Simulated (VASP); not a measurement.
A run of VASP 6.6.1 is set up as follows.

The input INCAR:

```
PREC     = Accurate       # precision mode
ENCUT    = 600            # plane-wave cutoff, eV
EDIFF    = 1E-6           # SCF threshold, eV
ISMEAR   = -1             # smearing method
SIGMA    = 0.05           # smearing width, eV
LREAL    = False          # projectors in reciprocal space
LASPH    = True           # aspherical terms in the spheres
NELM     = 60             # most SCF steps
ALGO     = Normal         # electronic algorithm
ISIF     = 3              # what is computed and relaxed
LWAVE    = False          # write WAVECAR
LCHARG   = False          # write CHGCAR
GGA      = PS             # functional
IBRION   = 2              # ionic algorithm
NSW      = 100            # ionic steps
EDIFFG   = -0.01          # ionic threshold
```

The input KPOINTS:

```
Automatic mesh
0
Gamma
  6 6 2
```

POSCAR

```
NaTi2N3
1.0
    2.9842664594     -0.0029808892      0.0174502794
   -1.4947147510      2.5768081457     -0.0138782035
    0.0464117454     -0.0158256079      7.8811959004
Na Ti N
1 2 3
Direct
    0.0378057219      0.0432403806     -0.0015800601
    0.3049595916      0.6075630906      0.6959957319
    0.6786144570      0.3033326265      0.3254705708
    0.2703270424      0.6349222787      0.2123548934
    0.6109906834      0.2934967332      0.7643233083
    0.0027130794      0.0203268367      0.5161935066
```

Potentials or basis: VASP PAW PBE potentials, release 64 (Na_pv, Ti_sv, N).

The run is started by

```sh
$ cat potpaw_PBE.64/Na_pv/POTCAR potpaw_PBE.64/Ti_sv/POTCAR potpaw_PBE.64/N/POTCAR > POTCAR
$ mpirun -np 1 vasp_std > vasp.out
```

Estimate the band gap on the k mesh.

1.03 eV (least direct gap 1.36 eV).

What does it give for the space group after relaxing (to 0.1 Å)?

P-3m1 (No. 164).

What does it give for the relaxed volume?

10.46 Å³/atom.

Step by step:
```
step  energy change (eV)  largest force (eV/Å)  pressure (GPa)  volume (Å³)
   1              0.0000                8.3956           24.23        60.57
   2              0.6736                4.2784          -26.90        74.83
   3             -1.8817                1.9302           -9.50        66.05
   4             -1.8860                1.8455           -8.59        65.82
   5             -2.2579                0.7261            1.09        62.16
   6             -2.2581                0.6972            0.80        62.25
   7             -2.3070                0.5576            1.87        62.34
   8             -2.3073                0.4833            1.73        62.33
   9             -2.3291                0.2360           -1.48        63.24
  10             -2.3296                0.2171           -2.02        63.41
  11             -2.3466                0.1660           -0.33        62.96
  12             -2.3484                0.2105            0.63        62.73
  13             -2.3542                0.1230            0.19        62.90
  14             -2.3551                0.1434           -0.03        63.00
  15             -2.3575                0.0755           -0.36        63.04
  16             -2.3576                0.0824           -0.46        63.06
  17             -2.3588                0.0646            0.25        62.77
  18             -2.3588                0.0667            0.39        62.72
  19             -2.3592                0.0907           -0.15        62.78
  20             -2.3594                0.0540            0.00        62.76
  21             -2.3595                0.0248           -0.04        62.77
  22             -2.3595                0.0218           -0.04        62.77
  23             -2.3596                0.0152            0.01        62.75
  24             -2.3596                0.0199            0.06        62.73
  25             -2.3597                0.0169            0.05        62.74
  26             -2.3597                0.0149            0.02        62.76
  27             -2.3597                0.0079            0.01        62.77
```

Caveat: the PAW data sets were made with another functional, which shifts forces and pressure a little. A k mesh can miss the band edges.

Run time: the PBEsol cell relaxation behind this (6 atoms in its input) needed 32 min of wall time on one MPI rank of virtual AMD Turin. The host was shared with other jobs, which can slow a run.
